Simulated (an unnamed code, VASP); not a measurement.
In9P8 in VASP and in the unnamed code

```
CELL_PARAMETERS angstrom
0.00000 5.95979 -5.95979
-5.95979 0.00000 -5.95979
-5.95979 5.95979 0.00000
ATOMIC_POSITIONS crystal
In 0.50977 0.99125 0.50860
In 0.99169 0.99157 0.50867
In 0.50008 0.50012 0.49993
In 0.99142 0.50953 0.50862
In 0.50981 0.99133 0.99078
In 0.00078 0.00052 0.99962
In 0.50974 0.50947 0.99055
In 0.99150 0.50957 0.99084
In 0.25087 0.25057 0.24961
P 0.63325 0.12292 0.12215
P 0.12325 0.12304 0.12221
P 0.62370 0.62354 0.13028
P 0.12316 0.63298 0.12216
P 0.62385 0.13058 0.62297
P 0.12322 0.12301 0.63209
P 0.62364 0.62347 0.62277
P 0.13058 0.62374 0.62303
```

Alike in both runs: functional PBE; k mesh 3 × 3 × 3; occupations gaussian, width 0.02 eV; collinear spin.

The unnamed code relaxed the structure, and its values are those at the end. VASP's run is a single point on that final structure, the one shown.

|  | VASP | unnamed code |
| --- | --- | --- |
| version | VASP 6.6.1 | unnamed code |
| potentials or method | VASP PAW PBE potentials, release 64 (In_d, P) | scalar-relativistic, plane waves, PAW |
| plane-wave cutoff (eV) | 520 | 420 |
| valence electrons in the cell | 157 | 157 |

The unnamed code gave:

```
gap on the k mesh at the Fermi level (eV) : none
rms of the force components (eV/Å)        : 0.004
net moment per atom (μB)                  : 0.00
```

Question: What did VASP give for the same quantities?

Answer: gap on the k mesh at the Fermi level (eV): none; rms of the force components (eV/Å): 0.012; net moment per atom (μB): 0.00.

A gap of «none» marks a metal or a gap that the smearing closes. The unnamed code's warnings: seeded moment not kept.

Cost of the runs:

- unnamed code: 104 s of wall time on 4 threads of an Intel Xeon 6975P-C (Granite Rapids), started by `dft run input.yaml --threads 4 --pin off --max-ram 10240MiB --backend cpu --events-out ev --progress --plain --runs-dir out`.

Each time is that of a single run on a shared host, so it is rough. The unnamed code's time covers its whole relaxation, of 5 steps. The unnamed code was a development build. These times show the scale of the cost.
